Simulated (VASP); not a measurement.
# WS2 (P6_3/mmc) in VASP: further runs, part 2 of 2

VASP 6.6.1. Earlier steps stand in the parts before.

### Step 5. Single point, PBE (biaxial strain in the a-b plane: +6.0 %)

INCAR

```
ALGO = Normal
EDIFF = 1E-6
ENCUT = 520
GGA = PE
ISIF = 2
ISMEAR = 0
LASPH = True
LCHARG = True
LELF = True
LREAL = False
LVHAR = True
LWAVE = False
NBANDS = 35
NELM = 80
PREC = Accurate
SIGMA = 0.02
```

KPOINTS

```
k-points
0
Gamma
  12 12 2
```

POSCAR

```
WS2
1.0
    3.3790416657      0.0000000000      0.0000000000
   -1.6895208328      2.9263359229      0.0000000000
    0.0000000000      0.0000000000     14.3359196858
W S
2 4
Direct
    0.3333333333      0.6666666667      0.2500000000
    0.6666666667      0.3333333333      0.7500000000
    0.3333333333      0.6666666667      0.6446490404
    0.6666666667      0.3333333333      0.1446490404
    0.3333333333      0.6666666667      0.8553509596
    0.6666666667      0.3333333333      0.3553509596
```

Potentials or basis: VASP PAW PBE potentials, release 64 (W_sv, S).

Launch:

```console
> cat potpaw_PBE.64/W_sv/POTCAR potpaw_PBE.64/S/POTCAR > POTCAR
> mpirun -np 1 vasp_std > vasp.out
```

OUTCAR:

```text
EDIFF = 1E-6
   ENCUT = 520
   GGA = PE
   ISIF = 2
   ISMEAR = 0
   LASPH = True
   LREAL = False
   NELM = 80
   PREC = Accurate

 ion  position               nearest neighbor table
   1  0.333  0.667  0.250-   4 2.47   6 2.47   4 2.47   6 2.47   4 2.47   6 2.47
   2  0.667  0.333  0.750-   3 2.47   5 2.47   3 2.47   5 2.47   3 2.47   5 2.47
   3  0.333  0.667  0.645-   2 2.47   2 2.47   2 2.47
   4  0.667  0.333  0.145-   1 2.47   1 2.47   1 2.47
[... 1124 lines left out ...]
  -------------------------------------------------------------------------------------
  Total      -10.4102337    -10.4102337     -0.0979245     -0.0000000     -0.0000000      0.0000000
  in kB     -117.6597114   -117.6597114     -1.1067728     -0.0000000     -0.0000000      0.0000000
  external PRESSURE =     -78.8087318 kB  Pullay stress =       0.0000000 kB

 VOLUME and BASIS-vectors are now :
 -----------------------------------------------------------------------------
  energy-cutoff  :      520.00
  volume of cell :      141.76
      direct lattice vectors                 reciprocal lattice vectors
     3.379041666  0.000000000  0.000000000     0.295941897  0.170862134  0.000000000
    -1.689520833  2.926335923  0.000000000     0.000000000  0.341724268  0.000000000
     0.000000000  0.000000000 14.335919686     0.000000000  0.000000000  0.069754855

 POSITION                                       TOTAL-FORCE (eV/Angst)
 -----------------------------------------------------------------------------------
     -0.00000      1.95089      3.58398         0.000000      0.000000      0.000000
      1.68952      0.97545     10.75194         0.000000      0.000000      0.000000
     -0.00000      1.95089      9.24164        -0.000000     -0.000000      0.006408
      1.68952      0.97545      2.07368        -0.000000      0.000000      0.006408
     -0.00000      1.95089     12.26224         0.000000      0.000000     -0.006408
      1.68952      0.97545      5.09428        -0.000000      0.000000     -0.006408
 -----------------------------------------------------------------------------------
    total drift:                                0.000000     -0.000000      0.000000

  FREE ENERGIE OF THE ION-ELECTRON SYSTEM (eV)
  ---------------------------------------------------
  free  energy   TOTEN  =       -46.7445572608 eV

  energy  without entropy=      -46.7445572608  energy(sigma->0) =      -46.74455726
```

OSZICAR:

```text
N       E                     dE             d eps       ncg     rms          rms(c)
DAV:   1     0.497409122712E+03    0.49741E+03   -0.28039E+04  2964   0.141E+03
DAV:   2    -0.176246609641E+02   -0.51503E+03   -0.49782E+03  3213   0.379E+02
DAV:   3    -0.492046764878E+02   -0.31580E+02   -0.31103E+02  3304   0.905E+01
DAV:   4    -0.500881782014E+02   -0.88350E+00   -0.87770E+00  3319   0.158E+01
DAV:   5    -0.501124725254E+02   -0.24294E-01   -0.24252E-01  3221   0.268E+00    0.310E+01
DAV:   6    -0.471195713984E+02    0.29929E+01   -0.12181E+01  3072   0.216E+01    0.137E+01
DAV:   7    -0.468605937891E+02    0.25898E+00   -0.23842E+00  3009   0.859E+00    0.633E+00
DAV:   8    -0.467445963010E+02    0.11600E+00   -0.31007E-01  3195   0.372E+00    0.140E+00
DAV:   9    -0.467451625504E+02   -0.56625E-03   -0.28734E-02  3140   0.896E-01    0.598E-01
DAV:  10    -0.467444381155E+02    0.72443E-03   -0.58426E-03  3160   0.489E-01    0.203E-01
DAV:  11    -0.467445135359E+02   -0.75420E-04   -0.86464E-04  2950   0.153E-01    0.114E-01
DAV:  12    -0.467445255412E+02   -0.12005E-04   -0.78407E-05  3163   0.561E-02    0.334E-02
DAV:  13    -0.467445552295E+02   -0.29688E-04   -0.81295E-05  2806   0.498E-02    0.135E-02
DAV:  14    -0.467445567212E+02   -0.14917E-05   -0.87187E-06  2853   0.156E-02    0.371E-03
DAV:  15    -0.467445572608E+02   -0.53964E-06   -0.15129E-06  2278   0.722E-03
   1 F= -.46744557E+02 E0= -.46744557E+02  d E =-.484470E-35
```

It took 2.3 min on 1 thread of Intel Xeon Platinum 8488C (Sapphire Rapids), shared host; peak memory 0.35 GiB.

Results:

```yaml
Free_energy: -46.7446 eV
Pressure: -7.9 GPa
Largest_force: 0.006 eV/Å
Band_gap_on_the_k_mesh: 0.39 eV (least direct gap 1.19 eV)
```

Forces on the atoms (eV/Å):
```
W    0.000  0.000  0.000
W    0.000  0.000  0.000
S    0.000  0.000  0.006
S    0.000  0.000  0.006
S    0.000  0.000 -0.006
S    0.000  0.000 -0.006
```

Stress tensor (GPa, compression positive):
```
-11.77   0.00   0.00
  0.00 -11.77   0.00
  0.00   0.00  -0.11
```

Levels at points of the mesh, in eV from the valence-band top:
```tsv
k point	band 22	band 23	band 24	band 25	band 26	band 27	band 28	band 29	band 30	band 31
(0.00, 0.00, 0.00)	-2.67	-2.46	-1.78	-0.34	0.00	1.79	1.79	1.79	1.79	2.10
(0.50, 0.00, 0.00)	-2.42	-2.30	-2.28	-1.43	-1.39	1.42	1.42	1.73	1.74	3.00
(0.00, 0.00, 0.50)	-2.67	-2.15	-2.15	-0.14	-0.14	1.79	1.79	1.79	1.79	2.11
(0.50, 0.00, 0.50)	-2.43	-2.29	-2.29	-1.41	-1.41	1.42	1.42	1.74	1.74	3.12
```

Caveat: the cell differs from its parent crystal (biaxial strain in the a-b plane: +6.0 %); the stress differs along the axes, from -12 to -0 GPa; spin-orbit coupling is left out, which moves the levels of the heavy elements; this functional lacks dispersion, which binds layers or chains, so the pressure and a relaxed spacing across them are unreliable.

### Step 6. Summary

| cell | gap on the mesh (eV) | pressure (GPa) | largest force (eV/Å) |
| --- | --- | --- | --- |
| a = 3.060, b = 3.060, c = 15.228 Å, angles 90.0, 90.0, 120.0°, 6 atoms, atomic positions A | 1.65 | 8.3 | 0.20 |
| a = 3.124, b = 3.124, c = 15.050 Å, angles 90.0, 90.0, 120.0°, 6 atoms, atomic positions A | 1.76 | 3.7 | 0.09 |
| a = 3.124, b = 3.124, c = 15.093 Å, angles 90.0, 90.0, 120.0°, 6 atoms, atomic positions A | 1.74 | 3.4 | - |
| a = 3.379, b = 3.379, c = 14.336 Å, angles 90.0, 90.0, 120.0°, 6 atoms, atomic positions B | 0.39 | -7.9 | 0.01 |

Alike in all rows: task single point; level PBE; potentials or basis VASP PAW PBE potentials, release 64 (W_sv, S); no spin polarisation; k mesh 12 × 12 × 2; cutoff (eV) 520; smearing gaussian 0.02 eV.

Caveats: spin-orbit coupling is left out, which moves the levels of the heavy elements; this functional lacks dispersion, which binds layers or chains, so the pressure and a relaxed spacing across them are unreliable; the stress differs along the axes, from 2 to 12 GPa (at least some runs); the cell stands under pressure (at least some runs); the stress differs along the axes, from -0 to 5 GPa (at least some runs); the stress differs along the axes, from -12 to -0 GPa (at least some runs).

Total energies depend on the potentials used, so only differences within one code and one set of settings carry meaning.
